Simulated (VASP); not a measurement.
# Au (Fm-3m) in VASP: single point with LDA

Aim: the single point of Au with LDA.

Everything below comes from runs of VASP 6.6.1. Logs are shortened: lines on timing, memory, paths and dates and some standing lists are left out, and cuts for length are marked.

**1. The cell of the first run**

It takes space group Fm-3m (No. 225, cubic). Conventional cell: a = 4.048 Å, b = 4.048 Å, c = 4.048 Å, α = 90.00°, β = 90.00°, γ = 90.00°. Within 3.8 Å of Au (site symmetry m-3m) lie 12 Au at 2.86 Å.

**2. Single point, LDA**

Contents of INCAR:

```
SYSTEM = Au
ALGO     = Normal         ! electronic algorithm
EDIFF    = 1E-6           ! SCF threshold, eV
ENCUT    = 500            ! plane-wave cutoff, eV
GGA      = CA             ! functional
GGA_COMPAT= .False.      
ISIF     = 2              ! what is computed and relaxed
ISMEAR   = 0              ! smearing method
LASPH    = .True.         ! aspherical terms in the spheres
LCHARG   = .False.        ! write CHGCAR
LREAL    = .False.        ! projectors in reciprocal space
LWAVE    = .False.        ! write WAVECAR
NBANDS   = 12             ! bands
NELM     = 120            ! most SCF steps
PREC     = Accurate       ! precision mode
SIGMA    = 0.1            ! smearing width, eV
```

Contents of KPOINTS:

```
k-points
0
Gamma
  14 14 14
  0 0 0
```

Contents of POSCAR:

```
Au
1.0
    0.0000000000      2.0238282768      2.0238282768
    2.0238282768      0.0000000000      2.0238282768
    2.0238282768      2.0238282768      0.0000000000
Au
1
Direct
    0.0000000000      0.0000000000      0.0000000000
```

Potentials or basis: VASP PAW LDA potentials, release 64 (Au).

Started as:

```sh
cat potpaw_LDA.64/Au/POTCAR > POTCAR
mpirun -np 1 vasp_std > vasp.out
```

OUTCAR:

```text
SYSTEM = Au
   EDIFF = 1E-6
   ENCUT = 500
   GGA = CA
   ISIF = 2
   ISMEAR = 0
   LASPH = .True.
   LREAL = .False.
   NELM = 120
   PREC = Accurate

 ion  position               nearest neighbor table
   1  0.000  0.000  0.000-

  LATTYP: Found a face centered cubic cell.
 ALAT       =     4.0476565536

  Lattice vectors:

 A1 = (   0.0000000000,   2.0238282768,   2.0238282768)
 A2 = (   2.0238282768,   0.0000000000,   2.0238282768)
 A3 = (   2.0238282768,   2.0238282768,   0.0000000000)

Analysis of symmetry for initial positions (statically):
=====================================================================
 Subroutine PRICEL returns:
 Original cell was already a primitive cell.

 Routine SETGRP: Setting up the symmetry group for a
 face centered cubic supercell.

 Subroutine GETGRP returns: Found 48 space group operations
 (whereof 48 operations were pure point group operations)
 out of a pool of 48 trial point group operations.

The static configuration has the point symmetry O_h .

Analysis of symmetry for dynamics (positions and initial velocities):
=====================================================================
 Subroutine PRICEL returns:
 Original cell was already a primitive cell.

 Routine SETGRP: Setting up the symmetry group for a
 face centered cubic supercell.

 Subroutine GETGRP returns: Found 48 space group operations
 (whereof 48 operations were pure point group operations)
 out of a pool of 48 trial point group operations.

The dynamic configuration has the point symmetry O_h .

 Subroutine INISYM returns: Found 48 space group operations
 (whereof 48 operations are pure point group operations),
 and found     1 'primitive' translations

----------------------------------------------------------------------------------------

                                     Primitive cell

  volume of cell :      16.5787

  direct lattice vectors                    reciprocal lattice vectors
     0.000000000  2.023828277  2.023828277    -0.247056534  0.247056534  0.247056534
     2.023828277  0.000000000  2.023828277     0.247056534 -0.247056534  0.247056534
     2.023828277  2.023828277  0.000000000     0.247056534  0.247056534 -0.247056534

  length of vectors
     2.862125397  2.862125397  2.862125397     0.427914470  0.427914470  0.427914470

[... 77 lines left out ...]
   NELM   =    120;   NELMIN=  2; NELMDL= -5     # of ELM steps
   EDIFF  = 0.1E-05   stopping-criterion for ELM
   LREAL  =      F    real-space projection
[... 7 lines left out ...]
   TEBEG  =    0.0;   TEEND  =   0.0 temperature during run
   PSTRESS=    0.0 pullay stress
   NELECT =      11.0000    total number of electrons
   NUPDOWN=      -1.0000    fix difference up-down
   EMIN   =  10.00;   EMAX   =-10.00  energy-range for DOS
   EFERMI =   0.00;   METHOD = LEGACY
   ISMEAR =     0;   SIGMA  =   0.10  broadening in eV -4-tet -1-fermi 0-gaus
   EFERMI_NEDOS =   21; number of points for ismear=-14 and -15
   IALGO  =     38    algorithm
   IMIX   =      4    mixing-type and parameters
     AMIX     =   0.40;   BMIX     =  1.00
     AMIX_MAG =   1.60;   BMIX_MAG =  1.00
  volume/ion in A,a.u.               =      16.58       111.88
  Fermi-wavevector in a.u.,A,eV,Ry     =   1.427870  2.698283 27.739740  2.038813
  Thomas-Fermi vector in A             =   2.547993
   LORBIT       =      0    0 simple, 1 ext, 2 COOP (PROOUT), +10 PAW based schemes
   GGA     = CA    functional components
   LHFCALC =     F    Hartree Fock is set to
   AEXX    =    0.0000 exact exchange contribution
   IVDW    =     0    specifies the selected vdW correction
   LEPSILON=     F    determine dielectric tensor
   LRPA    =     F    only Hartree local field effects (RPA)
 non-spin polarized calculation
 Gauss-broadening in eV      SIGMA  =   0.10
  energy-cutoff  :      500.00
  volume of cell :       16.58
 maximum number of plane-waves:       444
 NGX is ok and might be reduce to    24

 number of electron      10.9999999 magnetization

 Free energy of the ion-electron system (eV)
  ---------------------------------------------------
  ext. energy  EPLUGINS =         0.00000000
  ---------------------------------------------------
  free energy    TOTEN  =        -4.44346688 eV

  energy without entropy =       -4.44220663  energy(sigma->0) =       -4.44283675

 E-fermi :   9.7195     XC(G=0): -13.1434

 val. band max:        9.6491000041   @ k =   0.5000   0.2857   0.1429
 cond. band min:       9.7930386158   @ k =   0.5000   0.3571   0.1429
 fundamental gap:      0.1439386117
 Fermi energy:         9.7195129255

 k-point     1 :       0.0000    0.0000    0.0000
  band No.  band energies     occupation
      1      -0.4514      2.00000
      2       4.8953      2.00000
      3       4.8953      2.00000
      4       4.8953      2.00000
      5       6.5107      2.00000
      6       6.5107      2.00000
      7      24.2016      0.00000
      8      28.3169      0.00000
      9      28.3169      0.00000
     10      28.3169      0.00000
     11      33.4358      0.00000
     12      38.3260      0.00000
[... 331 lines left out ...]
 k-point    24 :       0.2857    0.1429    0.0000
  band No.  band energies     occupation
      1       1.8259      2.00000
      2       4.1312      2.00000
      3       5.1979      2.00000
      4       5.6233      2.00000
      5       6.5344      2.00000
      6       7.1064      2.00000
      7      21.9270      0.00000
      8      25.9438      0.00000
      9      26.3296      0.00000
     10      28.2678      0.00000
     11      31.1542      0.00000
     12      34.2825      0.00000

 [... further k-points ...]

------------------------ aborting loop because EDIFF is reached ----------------------------------------

  FORCE on cell =-STRESS in cart. coord.  units (eV):
  Direction    XX          YY          ZZ          XY          YZ          ZX
  --------------------------------------------------------------------------------------
  -------------------------------------------------------------------------------------
  Total        0.0548861      0.0548861      0.0548861      0.0000000      0.0000000      0.0000000
  in kB        5.3042280      5.3042280      5.3042280      0.0000000      0.0000000      0.0000000
  external PRESSURE =       5.3042280 kB  Pullay stress =       0.0000000 kB

 VOLUME and BASIS-vectors are now :
 -----------------------------------------------------------------------------
  energy-cutoff  :      500.00
  volume of cell :       16.58
      direct lattice vectors                 reciprocal lattice vectors
     0.000000000  2.023828277  2.023828277    -0.247056534  0.247056534  0.247056534
     2.023828277  0.000000000  2.023828277     0.247056534 -0.247056534  0.247056534
     2.023828277  2.023828277  0.000000000     0.247056534  0.247056534 -0.247056534

 POSITION                                       TOTAL-FORCE (eV/Angst)
 -----------------------------------------------------------------------------------
      0.00000      0.00000      0.00000         0.000000     -0.000000      0.000000
 -----------------------------------------------------------------------------------
    total drift:                                0.000000      0.000000     -0.000000

  FREE ENERGIE OF THE ION-ELECTRON SYSTEM (eV)
  ---------------------------------------------------
  free  energy   TOTEN  =        -4.4434668771 eV

  energy  without entropy=       -4.4422066320  energy(sigma->0) =       -4.44283675
```

Wall time 9.4 s (1 thread of Intel Xeon 8481C, shared host); peak memory 0.14 GiB.

What came out:

* Free energy: -4.4435 eV
* Pressure: 0.5 GPa
* Band gap on the k mesh: zero (an odd number of electrons rules out a gap without spin polarisation)

Levels at points of the mesh, in eV from the Fermi level:
| k point | band 4 | band 5 | band 6 | band 7 | band 8 | band 9 |
| --- | --- | --- | --- | --- | --- | --- |
| (0.00, 0.00, 0.00) | -4.82 | -3.21 | -3.21 | 14.48 | 18.60 | 18.60 |
| (0.50, 0.00, 0.00) | -1.94 | -1.94 | -1.10 | 3.24 | 13.94 | 17.26 |
| (0.50, 0.50, 0.00) | -1.61 | -1.61 | 0.92 | 6.01 | 10.04 | 10.04 |

Caveat: spin-orbit coupling is left out, which moves the levels of the heavy elements.

The gap in the log of VASP goes by the Fermi energy; the results here count the filled bands.